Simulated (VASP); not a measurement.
# MgO (Fm-3m) in VASP: further runs, part 2 of 2

VASP 6.6.1. Earlier steps stand in the parts before.

**4. Relaxation of cell and atoms, PBE**

This run uses another cell than the first one, of 9.62 Å³/atom.

INCAR reads:

```
ALGO     = Normal         # electronic algorithm
EDIFF    = 1E-7           # SCF threshold, eV
EDIFFG   = -0.001         # ionic threshold
ENCUT    = 600            # plane-wave cutoff, eV
GGA      = PE             # functional
GGA_COMPAT= False        
IBRION   = 2              # ionic algorithm
ISIF     = 3              # what is computed and relaxed
ISMEAR   = 0              # smearing method
LASPH    = True           # aspherical terms in the spheres
LCHARG   = False          # write CHGCAR
LREAL    = False          # projectors in reciprocal space
LWAVE    = False          # write WAVECAR
NELM     = 120            # most SCF steps
NELMIN   = 4            
NSW      = 80             # ionic steps
PREC     = Accurate       # precision mode
SIGMA    = 0.01           # smearing width, eV
```

KPOINTS reads:

```
k-points
0
Gamma
  12 12 12
```

POSCAR reads:

```
MgO
1.0
    0.0000000000      2.1269997920      2.1269997920
    2.1269997920      0.0000000000      2.1269997920
    2.1269997920      2.1269997920      0.0000000000
Mg O
1 1
Direct
    0.0000000000      0.0000000000      0.0000000000
    0.5000000000      0.5000000000      0.5000000000
```

Potentials or basis: VASP PAW PBE potentials, release 64 (Mg, O).

Run with:

```bash
> cat potpaw_PBE.64/Mg/POTCAR potpaw_PBE.64/O/POTCAR > POTCAR
> mpirun -np 1 vasp_std > vasp.out
```

OUTCAR:

```text
EDIFF = 1E-7
   EDIFFG = -0.001
   ENCUT = 600
   GGA = PE
   IBRION = 2
   ISIF = 3
   ISMEAR = 0
   LASPH = True
   LREAL = False
   NELM = 120
   NELMIN = 4
   NSW = 80
   PREC = Accurate

 ion  position               nearest neighbor table
   1  0.000  0.000  0.000-   2 2.13   2 2.13   2 2.13   2 2.13   2 2.13   2 2.13
   2  0.500  0.500  0.500-   1 2.13   1 2.13   1 2.13   1 2.13   1 2.13   1 2.13

  LATTYP: Found a face centered cubic cell.
 ALAT       =     4.2539995840

  Lattice vectors:

 A1 = (   0.0000000000,   2.1269997920,   2.1269997920)
 A2 = (   2.1269997920,   0.0000000000,   2.1269997920)
 A3 = (   2.1269997920,   2.1269997920,   0.0000000000)

Analysis of symmetry for initial positions (statically):
=====================================================================
 Subroutine PRICEL returns:
 Original cell was already a primitive cell.

 Routine SETGRP: Setting up the symmetry group for a
 face centered cubic supercell.

 Subroutine GETGRP returns: Found 48 space group operations
 (whereof 48 operations were pure point group operations)
 out of a pool of 48 trial point group operations.

[... 170 lines left out ...]
  -------------------------------------------------------------------------------------
  Total       -0.1232867     -0.1232867     -0.1232867     -0.0000000      0.0000000     -0.0000000
  in kB      -10.2634782    -10.2634782    -10.2634782     -0.0000000      0.0000000     -0.0000000
  external PRESSURE =     -10.2634782 kB  Pullay stress =       0.0000000 kB
[... 59 lines left out ...]
--------------------------------------- Ionic step        3  -------------------------------------------

 number of electron       8.0000005 magnetization

 Free energy of the ion-electron system (eV)
  ---------------------------------------------------
  ext. energy  EPLUGINS =         0.00000000
  ---------------------------------------------------
  free energy    TOTEN  =       -11.91523228 eV

  energy without entropy =      -11.91523228  energy(sigma->0) =      -11.91523228

 E-fermi :   3.1284     XC(G=0): -10.9691

 val. band max:        3.0130364286   @ k =   0.0000   0.0000   0.0000
 cond. band min:       7.5189891807   @ k =   0.0000   0.0000   0.0000
 fundamental gap:      4.5059527521
 Fermi energy:         3.1283554329

 k-point     1 :       0.0000    0.0000    0.0000
  band No.  band energies     occupation
      1     -14.1323      2.00000
      2       3.0130      2.00000
      3       3.0130      2.00000
      4       3.0130      2.00000
      5       7.5190      0.00000
      6      18.6842      0.00000
      7      18.6842      0.00000
      8      18.6842      0.00000
[... 243 lines left out ...]
 k-point    24 :      -0.4167    0.1667    0.0000
  band No.  band energies     occupation
      1     -12.8234      2.00000
      2      -1.1068      2.00000
      3       1.4792      2.00000
      4       2.2590      2.00000
      5      11.9052      0.00000
      6      15.1321      0.00000
      7      16.9640      0.00000
      8      19.6945      0.00000

 [... further k-points ...]
[... 5 lines left out ...]
  --------------------------------------------------------------------------------------
  -------------------------------------------------------------------------------------
  Total       -0.0008434     -0.0008434     -0.0008434      0.0000000      0.0000000      0.0000000
  in kB       -0.0706712     -0.0706712     -0.0706712      0.0000000      0.0000000      0.0000000
  external PRESSURE =      -0.0706712 kB  Pullay stress =       0.0000000 kB
[... 17 lines left out ...]
  FREE ENERGIE OF THE ION-ELECTRON SYSTEM (eV)
  ---------------------------------------------------
  free  energy   TOTEN  =       -11.9152322782 eV

  energy  without entropy=      -11.9152322782  energy(sigma->0) =      -11.91523228

 reached required accuracy - stopping structural energy minimisation
```

OSZICAR:

```text
N       E                     dE             d eps       ncg     rms          rms(c)
DAV:   1     0.189911396300E+02    0.18991E+02   -0.51620E+03  1272   0.993E+02
DAV:   2    -0.130011159323E+02   -0.31992E+02   -0.30858E+02  1456   0.153E+02
DAV:   3    -0.134689397964E+02   -0.46782E+00   -0.46782E+00  1416   0.218E+01
DAV:   4    -0.134695896421E+02   -0.64985E-03   -0.64985E-03  1600   0.864E-01
[... 18 lines left out ...]
DAV:   1    -0.119155397450E+02   -0.35517E-03   -0.66228E-03  1168   0.833E-01    0.132E-01
DAV:   2    -0.119152373797E+02    0.30237E-03   -0.22153E-03  1152   0.346E-01    0.127E-02
DAV:   3    -0.119152338325E+02    0.35472E-05   -0.19049E-05  1264   0.539E-02    0.802E-03
DAV:   4    -0.119152323500E+02    0.14825E-05   -0.16869E-06  1200   0.143E-02    0.179E-03
DAV:   5    -0.119152322782E+02    0.71729E-07   -0.19368E-07   648   0.346E-03
   3 F= -.11915232E+02 E0= -.11915232E+02  d E =-.397312E-03
```

It took 39 s on 1 thread of Intel Xeon 8481C, shared host; peak memory 0.15 GiB.

Results:

| Property | Result |
| --- | --- |
| Free energy | -11.9152 eV |
| Relaxed volume | 9.56 Å³/atom |
| Relaxed cell | a = 3.001 Å, b = 3.001 Å, c = 3.001 Å, α = 60.00°, β = 60.00°, γ = 60.00° |
| Space group after relaxing (to 0.1 Å) | Fm-3m (No. 225) |
| Energy gained by relaxing | 0.2 meV/atom |
| Ionic steps | 3 |
| Pressure after relaxing | 0.0 GPa |
| Band gap on the k mesh | 4.51 eV |

Step by step:
```csv
step,energy change (eV),largest force (eV/Å),pressure (GPa),volume (Å³)
1,0.0000,0.0000,-1.03,19.25
2,-0.0003,0.0000,0.35,19.07
3,-0.0004,0.0000,-0.01,19.12
```

Final structure:
```
Mg O
1.0
     0.00000    2.12235    2.12235
     2.12235    0.00000    2.12235
     2.12235    2.12235    0.00000
Mg O
1 1
Cartesian
  0.0000 0.0000 0.0000
  2.1223 2.1223 2.1223
```

Levels at points of the mesh, in eV from the valence-band top:
| k point | band 1 | band 2 | band 3 | band 4 | band 5 | band 6 | band 7 | band 8 |
| --- | --- | --- | --- | --- | --- | --- | --- | --- |
| (0.00, 0.00, 0.00) | -17.15 | 0.00 | 0.00 | 0.00 | 4.51 | 15.67 | 15.67 | 15.67 |
| (0.50, 0.00, 0.00) | -15.92 | -4.52 | -0.63 | -0.63 | 7.75 | 12.34 | 16.08 | 16.08 |
| (0.50, 0.50, 0.00) | -15.67 | -3.99 | -1.32 | -1.32 | 9.09 | 9.72 | 12.85 | 18.62 |

**5. Single point, PBE (9.05 Å³/atom)**

This run uses another cell than the first one, of 9.05 Å³/atom.

INCAR reads:

```
ALGO     = Normal         # electronic algorithm
EDIFF    = 1E-6           # SCF threshold, eV
ENCUT    = 840            # plane-wave cutoff, eV
GGA      = PE             # functional
GGA_COMPAT= F            
ISIF     = 2              # what is computed and relaxed
ISMEAR   = 0              # smearing method
LASPH    = T              # aspherical terms in the spheres
LCHARG   = F              # write CHGCAR
LREAL    = F              # projectors in reciprocal space
LWAVE    = F              # write WAVECAR
NBANDS   = 15             # bands
NELM     = 120            # most SCF steps
PREC     = Accurate       # precision mode
SIGMA    = 0.02           # smearing width, eV
```

KPOINTS reads:

```
k-points
0
Gamma
  10 10 10
```

POSCAR reads:

```
MgO
1.0
    0.0000000000      2.0835794501      2.0835794501
    2.0835794501      0.0000000000      2.0835794501
    2.0835794501      2.0835794501      0.0000000000
Mg O
1 1
Direct
    0.0000000000      0.0000000000      0.0000000000
    0.5000000000      0.5000000000      0.5000000000
```

Potentials or basis: VASP PAW PBE potentials, release 64 (Mg_sv, O).

Run with:

```bash
> cat potpaw_PBE.64/Mg_sv/POTCAR potpaw_PBE.64/O/POTCAR > POTCAR
> mpirun -np 1 vasp_std > vasp.out
```

Wall time 42 s (1 thread of Intel Xeon Platinum 8259CL at 2.50GHz (Skylake/Cascade Lake), shared host); peak memory 0.16 GiB.

It converged, with:

| Quantity | Value |
| --- | --- |
| Free energy | -11.8447 eV |
| Pressure | 10.6 GPa |
| Band gap on the k mesh | 5.06 eV |

Levels at points of the mesh, in eV from the valence-band top:
```csv
k point,band 5,band 6,band 7,band 8,band 9,band 10,band 11,band 12
"(0.00, 0.00, 0.00)",-17.42,0.00,0.00,0.00,5.06,15.99,15.99,15.99
"(0.50, 0.00, 0.00)",-16.01,-4.75,-0.69,-0.69,8.11,12.99,16.66,16.66
"(0.50, 0.50, 0.00)",-15.79,-4.18,-1.38,-1.38,9.16,10.36,13.45,19.49
```

Caveat: the cell stands under pressure.

**6. Summary**

| task | potentials or basis | cell | k mesh | cutoff (eV) | smearing | gap on the mesh (eV) | pressure (GPa) |
| --- | --- | --- | --- | --- | --- | --- | --- |
| single point | VASP PAW PBE potentials, release 64 (Mg_sv, O) | a = 3.067 Å, angles 60.0°, 2 atoms | 10 × 10 × 10 | 840 | gaussian 0.02 eV | 3.93 | -7.8 |
| single point | VASP PAW PBE potentials, release 64 (Mg, O) | a = 3.008 Å, angles 60.0°, 2 atoms | 12 × 12 × 12 | 600 | gaussian 0.01 eV | 4.44 | -1.0 |
| relaxation of cell and atoms | VASP PAW PBE potentials, release 64 (Mg, O) | relaxed from a = 3.008 Å, angles 60.0°, 2 atoms | 12 × 12 × 12 | 600 | gaussian 0.01 eV | 4.51 | 0.0 |
| single point | VASP PAW PBE potentials, release 64 (Mg_sv, O) | a = 2.947 Å, angles 60.0°, 2 atoms | 10 × 10 × 10 | 840 | gaussian 0.02 eV | 5.06 | 10.6 |

Alike in all rows: level PBE; no spin polarisation.

Caveats: the cell stands under tension (at least some runs); the cell stands under pressure (at least some runs).

Total energies depend on the potentials used, so only differences within one code and one set of settings carry meaning.
